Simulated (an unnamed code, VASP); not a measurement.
## One calculation of MgSe, two programs

POSCAR

```
MgSe
1.0
    0.0000000000      2.7255000000      2.7255000000
    2.7255000000      0.0000000000      2.7255000000
    2.7255000000      2.7255000000      0.0000000000
Mg Se
1 1
Direct
    0.0000000000      0.0000000000      0.0000000000
    0.4862410567      0.4862410567      0.5137589433
```

File INCAR.step1:

```
SYSTEM = MgSe
PREC = Accurate ; ENCUT = 660
ISMEAR = 0 ; SIGMA = 0.05
LREAL = .False. ; LASPH = .True.
NELM = 120 ; NBANDS = 11
GGA = PE ; ALGO = Normal
EDIFF = 1E-5 ; LWAVE = .True.
LCHARG = .False. ; GGA_COMPAT = .False.
```

Contents of INCAR.step2:

```
SYSTEM = MgSe
PREC = Accurate ; ENCUT = 660
EDIFF = 1E-6 ; ISMEAR = 0
SIGMA = 0.05 ; LREAL = .False.
LASPH = .True. ; NELM = 120
ALGO = Normal ; ISIF = 2
LWAVE = .False. ; LCHARG = .True.
METAGGA = R2SCAN ; LMIXTAU = .True.
LELF = .True. ; LVHAR = .True.
NBANDS = 11 ; ISTART = 1
GGA_COMPAT = .False.
```

Contents of KPOINTS:

```
regular mesh
0
Gamma
  8 8 8
  0 0 0
```

Input for the unnamed code:

```yaml
crystal:
  lattice:
    - [0.0, 2.7255, 2.7255]
    - [2.7255, 0.0, 2.7255]
    - [2.7255, 2.7255, 0.0]
  atoms:
    - { symbol: Mg, position: [0.0, 0.0, 0.0] }
    - { symbol: Se, position: [0.4862410567, 0.4862410567, 0.5137589433] }
basis:
  ecutwfc: 500
kpoints:
  mp_grid: { grid: [8, 8, 8] }
hamiltonian:
  xc: r2scan
scf:
  occupations: { method: gaussian, width: 0.05 }
output:
  forces: true
  stress: true
  eigenvalues: true
```

Change from the starting cell: all Se atoms moved +0.075 Å, as atom 2 towards its neighbour atom 1 (Mg) at 2.725 Å.

Alike in both runs: task single point; functional r2SCAN; k mesh 8 × 8 × 8; occupations gaussian, width 0.05 eV; no spin polarisation.

|  | VASP | unnamed code |
| --- | --- | --- |
| version | VASP 6.6.1 | unnamed code |
| potentials or method | VASP PAW PBE potentials, release 64 (Mg, Se), cutoff 660 eV | scalar-relativistic, plane waves, PAW |
| valence electrons in the cell | 8 | 26 |

The unnamed code gave:

```
gap on the k mesh at the Fermi level (eV)                     : 2.50
least direct gap on the mesh (eV)                             : 3.52
pressure (GPa)                                                : 0.9
traceless stress, the component that is largest in VASP (GPa) : 0.38
rms of the force components (eV/Å)                            : 0.110
```

What did VASP give for the same quantities?

gap on the k mesh at the Fermi level (eV): 2.46; least direct gap on the mesh (eV): 3.49; pressure (GPa): 0.6; traceless stress, the component that is largest in VASP (GPa): 0.38; rms of the force components (eV/Å): 0.108.

VASP's potentials were made for PBE, not for r2SCAN. Atom by atom the forces differ by 0.001 eV/Å (rms over components). VASP's potentials hold 8 valence electrons a cell and the unnamed code's 26, so a difference there can come from the potentials and not from the codes.

Time and hardware:

|  | unnamed code | VASP |
| --- | --- | --- |
| wall time | 6.8 s | not given |
| run on | 1 thread | 1 core |
| processor | Arm Neoverse V2 | Intel Xeon Platinum 8559C (Emerald Rapids) |
| launch command | `dft run input.yaml --threads 1 --pin off --max-ram 2560MiB --backend cpu --events-out ev --progress --plain --runs-dir out` | `mpirun -np 1 vasp_std > vasp.out` |

Each time is that of a single run on a host shared with other jobs, which can slow it. A time includes anything else that the run computed. The unnamed code was a development build.
